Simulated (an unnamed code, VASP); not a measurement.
**Two plane-wave programs on CsLiGe2S4**

```xyz
8
Lattice="4.5540 0.0000 0.0000 0.0000 4.5540 0.0000 0.0000 0.0000 8.7120" Properties=species:S:1:pos:R:3 pbc="T T T"
Cs    2.2770    2.2770    0.0000
Li    2.2770    2.2770    4.3560
Ge    0.0000    0.0000    6.5340
Ge    0.0000    0.0000    2.1780
S     2.2770    0.0000    6.5340
S     0.0000    2.2770    6.5340
S     2.2770    0.0000    2.1780
S     0.0000    2.2770    2.1780
```

Alike in both runs: task single point; functional PBE; k mesh 4 × 4 × 2; occupations gaussian, width 0.1 eV; no spin polarisation.

|  | VASP | unnamed code |
| --- | --- | --- |
| version | VASP 6.6.1 | unnamed code |
| potentials or method | VASP PAW PBE potentials, release 64 (Cs_sv, Li_sv, Ge_d, S) | scalar-relativistic, plane waves, PAW |
| plane-wave cutoff (eV) | 520 | 420 |
| valence electrons in the cell | 64 | 64 |

The unnamed code gave:

- gap on the k mesh at the Fermi level (eV): none
- rms of the force components (eV/Å): 0.467

Which values does VASP return?

gap on the k mesh at the Fermi level (eV): none; rms of the force components (eV/Å): 0.473.

Atom by atom the forces differ by 0.007 eV/Å (rms over components). A gap of «none» marks a metal or a gap that the smearing closes.

The k mesh is coarse, so the values compare programs but aren't converged. Neither program's run includes spin-orbit coupling. Noted on VASP's run: the cutoff is under 1.25 times that of the potentials, so the pressure is a little rough.

Cost of the runs:

|  | VASP | unnamed code |
| --- | --- | --- |
| wall time | not given | 8.1 s |
| run on | 1 core | 1 thread |
| processor | Intel Xeon Platinum 8259CL (Skylake/Cascade Lake) | Arm Neoverse V1 |
| launch command | `mpirun -np 1 vasp_std > vasp.out` | `dft run input.yaml --threads 1 --pin off --max-ram 2048MiB --backend cpu --events-out ev --progress --plain --runs-dir out` |

Each run was timed once on a shared host, so it is rough. A run may also have computed things that aren't shown. The unnamed code was a development build.
